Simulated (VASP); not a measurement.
Write the native input for VASP 6.6.1 that does the following.

```
Task                   : single point
Functional             : LDA
Potentials or basis    : VASP PAW LDA potentials, release 64 (Si)
Cutoff                 : 520 eV
k mesh                 : 10 × 10 × 10
Occupations            : gaussian, width 0.03 eV
Spin                   : no spin polarisation
Dipole correction      : no
Further INCAR settings : ALGO = Normal; EDIFF = 1e-06; NBANDS = 16
```

The structure of Si lies in POSCAR:

```
Si
1.0
   -3.3012718576      3.3012718576      1.7175284529
    3.3012718576     -3.3012718576      1.7175284529
    3.3012718576      3.3012718576     -1.7175284529
Si
4
Direct
    0.1788433299      0.1788433299      0.3576866598
    0.8211566701      0.8211566701      0.6423133402
    0.1788433299      0.8211566701      0.0000000000
    0.8211566701      0.1788433299      0.0000000000
```

This cell differs from its parent crystal: strain -0.1000 x Voigt [0, 0, 1, 0, 0, 0].

These files were run (other wordings do the same):

INCAR

```
SYSTEM = Si
  PREC = Accurate
  ENCUT = 520
  EDIFF = 1E-6
  ISMEAR = 0
  SIGMA = 0.03
  LREAL = .False.
  LASPH = .True.
  NELM = 60
  ALGO = Normal
  ISIF = 2
  LWAVE = .False.
  LCHARG = .True.
  GGA = CA
  LELF = .True.
  LVHAR = .True.
  NBANDS = 16
```

KPOINTS

```
regular mesh
0
Gamma
  10 10 10
  0 0 0
```

Potentials or basis: VASP PAW LDA potentials, release 64 (Si).

The run is started by

```bash
$ cat potpaw_LDA.64/Si/POTCAR > POTCAR
$ mpirun -np 1 vasp_std > vasp.out
```

It gave:

```
Pressure               : 13.4 GPa
Largest force          : 1.679 eV/Å
Band gap on the k mesh : zero (bands 8 and 9 overlap by 0.32 eV)
```

Caveat: the cell differs from its parent crystal (strain -0.1000 x Voigt [0, 0, 1, 0, 0, 0]); the stress differs along the axes, from 5 to 30 GPa; semilocal functionals underestimate gaps, and a narrow one can read as zero; forces of over 1 eV/Å act on the atoms, so gaps and moduli don't describe the material at rest.

Run time: 66 s on 1 thread of Intel(R) Xeon(R) 6975P-C (Granite Rapids), on a shared host, peak memory 0.23 GiB.
